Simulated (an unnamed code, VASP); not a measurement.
Two plane-wave programs on Si

```
Si
1.0
     3.62415    0.00000    0.00000
    -1.81207    3.44611    0.00000
     0.00000    0.00000    6.28869
Si
4
Direct
  0.33333 0.66667 0.06304
  0.66667 0.33333 0.56304
  0.33333 0.66667 0.43696
  0.66667 0.33333 0.93696
```

Change from the starting cell: engineering shear strain xy +0.0000, strain +e along x and -e along y -0.0467.

Alike in both runs: task single point; functional LDA; k mesh 12 × 12 × 6; occupations gaussian, width 0.03 eV; no spin polarisation.

|  | VASP | unnamed code |
| --- | --- | --- |
| version | VASP 6.6.1 | unnamed code |
| potentials or method | VASP PAW LDA potentials, release 64 (Si), cutoff 520 eV | scalar-relativistic, plane waves, PAW |
| valence electrons in the cell | 16 | 16 |

```csv
,VASP,unnamed code,unnamed code less VASP
gap on the k mesh at the Fermi level (eV),none,none,-
pressure (GPa),0.7,0.7,-0.07
"traceless stress, the component that is largest in VASP (GPa)",8.41,8.40,-0.014
rms of the force components (eV/Å),0.400,0.398,-0.0016
```

LDA's correlation is that of Perdew and Zunger in VASP and of Perdew and Wang (1992) in the unnamed code. Atom by atom the forces differ by 0.002 eV/Å (rms over components). A gap of «none» marks a metal or a gap that the smearing closes.

Run times:

|  | VASP | unnamed code |
| --- | --- | --- |
| wall time | not given | 8.5 s |
| run on | 1 core | 2 threads |
| processor | Intel Xeon Platinum 8488C (Sapphire Rapids) | Arm Neoverse N1 |
| launch command | `mpirun -np 1 vasp_std > vasp.out` | `dft run input.yaml --threads 2 --pin off --max-ram 4096MiB --backend cpu --events-out ev --progress --plain --runs-dir out` |

Each run was timed once on a shared host, so it is rough. A time includes anything else that the run computed. The unnamed code was a development build.
